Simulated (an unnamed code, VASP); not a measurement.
**Two plane-wave programs on As2CO3**

```
As C O
1.0
     5.60098    0.00000    0.00000
    -2.80049    4.85059    0.00000
     0.00000    0.00000    2.87120
As C O
2 1 3
Direct
  0.33333 0.66667 0.00000
  0.66667 0.33333 0.00000
  0.00000 0.00000 0.00000
  0.50000 0.00000 0.50000
  0.00000 0.50000 0.50000
  0.50000 0.50000 0.50000
```

Change from the starting cell: species swapped into the LaAl2Pt3 type (P6/mmm, No. 191).

Alike in both runs: functional PBE; k mesh 6 × 6 × 6; occupations gaussian, width 0.1 eV; no spin polarisation.

The unnamed code relaxed the structure, and its values are those at the end. VASP's run is a single point on that final structure, the one shown.

|  | VASP | unnamed code |
| --- | --- | --- |
| version | VASP 6.6.1 | unnamed code |
| potentials or method | VASP PAW PBE potentials, release 64 (As, C, O) | scalar-relativistic, plane waves, PAW |
| plane-wave cutoff (eV) | 520 | 420 |
| valence electrons in the cell | 32 | 52 |

The unnamed code gave:

| Item | Value |
| --- | --- |
| gap on the k mesh at the Fermi level (eV) | none |
| pressure (GPa) | 0.2 |

Problem. What did VASP give for the same quantities?

Solution. gap on the k mesh at the Fermi level (eV): none; pressure (GPa): 0.1.

A gap of «none» marks a metal or a gap that the smearing closes. VASP's potentials hold 32 valence electrons a cell and the unnamed code's 52, so a difference there can come from the potentials and not from the codes.

The k mesh is coarse, so the values compare programs but aren't converged.

Run times:

|  | unnamed code | VASP |
| --- | --- | --- |
| wall time | 93 s | not given |
| run on | 1 thread | 1 core |
| processor | Arm Neoverse N1 | AMD EPYC 9R45 (Zen 5) |
| launch command | `dft run input.yaml --threads 1 --pin off --max-ram 2560MiB --backend cpu --events-out ev --progress --plain --runs-dir out` | `mpirun -np 1 vasp_std > vasp.out` |

Each run was timed once on a host shared with other jobs, which can slow it. The unnamed code's time covers its whole relaxation, of 10 steps. The unnamed code was a development build. These times show the scale of the cost.
